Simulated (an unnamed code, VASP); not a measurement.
## One calculation of C, two programs

INCAR

```
SYSTEM = C
  PREC = Accurate
  ENCUT = 520
  EDIFF = 1E-7
  ISMEAR = 0
  SIGMA = 0.01
  LREAL = .False.
  LASPH = .True.
  NELM = 100
  ALGO = Normal
  ISIF = 2
  LWAVE = .False.
  LCHARG = .False.
  GGA = CA
  IBRION = 2
  NSW = 50
  EDIFFG = -0.002
```

File KPOINTS:

```
Automatic mesh
0
Gamma
  12 12 12
  0 0 0
```

File POSCAR:

```
C
1.0
    1.2285423880      0.7092992784      3.3529383042
   -1.2285423880      0.7092992784      3.3529383042
    0.0000000000     -1.4185985568      3.3529383042
C
2
Direct
    0.8333828132      0.8333828132      0.8333828132
    0.1666171868      0.1666171868      0.1666171868
```

Input for the unnamed code:

```yaml
crystal:
  lattice:
    - [1.22854238796, 0.7092992784, 3.35293830422]
    - [-1.22854238796, 0.7092992784, 3.35293830422]
    - [0.0, -1.4185985568, 3.35293830422]
  atoms:
    - { symbol: C, position: [0.833382813155, 0.833382813155, 0.833382813155] }
    - { symbol: C, position: [0.166617186845, 0.166617186845, 0.166617186845] }
kpoints:
  mp_grid: { grid: [12, 12, 12] }
scf:
  occupations: { method: fixed }
  convergence: { dr2_threshold: 1.0e-10 }
hamiltonian:
  xc: lda
  pseudopotentials: { kind: paw }
output:
  forces: true
  stress: true
  eigenstates:
    kpoints:
      - [0.0, 0.0, 0.0]
      - [0.0, -0.333333333, 0.333333333]
      - [-0.333333333, 0.0, 0.333333333]
      - [-0.333333333, 0.333333333, 0.0]
      - [-0.5, -0.5, -0.5]
      - [-0.5, 0.0, 0.0]
      - [0.0, -0.5, 0.0]
      - [0.0, 0.0, -0.5]
      - [-0.5, 0.0, -0.5]
      - [-0.5, -0.5, 0.0]
      - [0.0, -0.5, -0.5]
relax:
  f_tol: 0.002
  max_steps: 30
```

Alike in both runs: task relaxation of the atoms; functional LDA; k mesh 12 × 12 × 12; no spin polarisation.

```csv
,VASP,unnamed code
version,VASP 6.6.1,unnamed code
potentials or method,"VASP PAW LDA potentials, release 64 (C)","PAW with the unnamed code's default frozen-core files, scalar-relativistic"
plane-wave cutoff (eV),520,420
occupations,"gaussian, width 0.01 eV",fixed
valence electrons in the cell,8,8
```

VASP gave:

```
gap on the k mesh at the Fermi level, each at its own relaxed structure (eV) : 0.68
```

Problem. What did the unnamed code give for the same quantities?

Solution. gap on the k mesh at the Fermi level, each at its own relaxed structure (eV): 0.67.

LDA's correlation is that of Perdew and Zunger in VASP and of Perdew and Wang (1992) in the unnamed code.

How long it took:

- unnamed code: 2.2 s of wall time on 1 thread of an Intel Xeon 6975P-C (Granite Rapids), started by `dft run input.yaml --threads 1 --pin off --max-ram 3072MiB --backend cpu --events-out ev --progress --plain --runs-dir out`.

Each run was timed once on a host shared with other jobs, which can slow it. The unnamed code's time covers its whole relaxation, of 3 steps. The unnamed code was a development build.
